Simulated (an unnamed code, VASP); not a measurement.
One calculation of ZrB2, two programs

```
Zr B
1.0
     3.13569    0.00000    0.00000
    -1.56785    2.71559    0.00000
     0.00000    0.00000    3.48632
Zr B
1 2
Direct
  0.00000 0.00000 0.00000
  0.33333 0.66667 0.50000
  0.66667 0.33333 0.50000
```

Alike in both runs: task relaxation of cell and atoms; functional LDA; k mesh 15 × 15 × 10; occupations gaussian, width 0.1 eV; no spin polarisation.

|  | VASP | unnamed code |
| --- | --- | --- |
| version | VASP 6.6.1 | unnamed code |
| potentials or method | VASP PAW LDA potentials, release 64 (Zr_sv, B) | scalar-relativistic, plane waves, PAW |
| plane-wave cutoff (eV) | 600 | 420 |
| valence electrons in the cell | 18 | 18 |

VASP gave:

| Quantity | Value |
| --- | --- |
| gap on the k mesh at the Fermi level, each at its own relaxed structure (eV) | none |
| relaxed volume (Å³/atom) | 9.90 |
| relaxed length of the cell vector where the two differ most in proportion (Å) | 3.490 |

Question: Estimate the unnamed code's values.

Answer: gap on the k mesh at the Fermi level, each at its own relaxed structure (eV): none; relaxed volume (Å³/atom): 9.88; relaxed length of the cell vector where the two differ most in proportion (Å): 3.487.

The unnamed code warns that its potentials were made for another functional, while VASP's fit it. LDA's correlation is that of Perdew and Zunger in VASP and of Perdew and Wang (1992) in the unnamed code. A gap of «none» marks a metal or a gap that the smearing closes.

Time and hardware:

- unnamed code: 4 s of wall time on 4 threads of an Arm Neoverse V1, started by `dft run input.yaml --threads 4 --pin off --max-ram 10240MiB --backend cpu --events-out ev --progress --plain --runs-dir out`.

Each run was timed once on a host shared with other jobs, which can slow it. The unnamed code's time covers its whole relaxation, of 3 steps. The unnamed code was a development build. These times show the scale of the cost.
